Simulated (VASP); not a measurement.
The system is CuI.

```
Cu I
1.0
     0.00000    3.03150    3.03150
     3.03150    0.00000    3.03150
     3.03150    3.03150    0.00000
Cu I
1 1
Direct
  0.25000 0.25000 0.25000
  0.00000 0.00000 0.00000
```

| Quantity | Value |
| --- | --- |
| Program | VASP 6.6.1 |
| Task | relaxation of cell and atoms |
| Functional | PBE |
| Dispersion | D3(BJ) |
| Potentials or basis | VASP PAW PBE potentials, release 64 (Cu, I) |
| Cutoff | 600 eV |
| k mesh | 8 × 8 × 8 |
| Occupations | gaussian, width 0.02 eV |
| Spin | no spin polarisation |

At the start: pressure -1.9 GPa; volume 27.86 Å³/atom.

Task: Where does the relaxation end?

Result: Over 3 steps the energy falls by 7.5 meV/atom and the volume is 26.63 Å³/atom (-4.4 %); space group F-43m (No. 216, to 0.1 Å) before and after.

Step by step:
```csv
step,energy change (eV),largest force (eV/Å),pressure (GPa),volume (Å³)
1,0.0000,0.0000,-1.87,55.72
2,-0.0150,0.0000,0.12,53.14
3,-0.0151,0.0000,0.00,53.26
```

Final structure:
```yaml
crystal:
  lattice:
    - [0.00000, 2.98629, 2.98629]
    - [2.98629, 0.00000, 2.98629]
    - [2.98629, 2.98629, 0.00000]
  atoms:
    - { symbol: Cu, position: [0.25000, 0.25000, 0.25000] }
    - { symbol: I, position: [0.00000, 0.00000, 0.00000] }
```

Time and hardware: the PBE+D3(BJ) cell relaxation behind this (2 atoms in its input) needed 75 s of wall time on one MPI rank of Intel Xeon 8481C. Launch command: `mpirun -np 1 vasp_std > vasp.out`. The host was shared with other jobs, which can slow a run.
